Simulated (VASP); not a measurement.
Here is a VASP 6.6.1 calculation.

The input INCAR:

```
SYSTEM = TiO2
PREC = Accurate
ENCUT = 520
EDIFF = 1E-6
ISMEAR = 0
SIGMA = 0.02
LREAL = .FALSE.
LASPH = .TRUE.
NELM = 120
ALGO = Normal
ISIF = 2
LWAVE = .FALSE.
LCHARG = .FALSE.
LDIPOL = .TRUE.
IDIPOL = 3
DIPOL = 0.5 0.5 0.500
GGA = PE
IVDW = 12
NBANDS = 19
GGA_COMPAT = .FALSE.
NELMDL = -8
```

KPOINTS

```
Automatic mesh
0
G
  12 12 1
  0 0 0
```

File POSCAR:

```
TiO2
1.0
    2.7550000000      0.0000000000      0.0000000000
   -1.3775000000      2.3858999874      0.0000000000
    0.0000000000      0.0000000000     32.0000000000
Ti O
1 2
Direct
    0.0000000000      0.0000000000      0.5000000000
    0.3333333333      0.6666666667      0.5361406250
    0.3333333333      0.6666666667      0.4638593750
```

Potentials or basis: VASP PAW PBE potentials, release 64 (Ti_sv, O).

Run with:

```sh
$ cat potpaw_PBE.64/Ti_sv/POTCAR potpaw_PBE.64/O/POTCAR > POTCAR
$ mpirun -np 1 vasp_std > vasp.out
```

**Question.** What does it give for the band gap on the k mesh?

**Answer.** 1.49 eV (least direct gap 1.61 eV).

**Question.** Estimate the largest force.

**Answer.** 0.226 eV/Å.

Forces on the atoms (eV/Å):
```
Ti   0.000  0.000  0.000
O    0.000  0.000 -0.226
O    0.000  0.000  0.226
```

Timing: the PBE+D3(BJ) single point behind this (3 atoms in its input) took 94 s of wall time on one MPI rank of Intel Xeon 8481C. The host was shared with other jobs, which can slow a run.
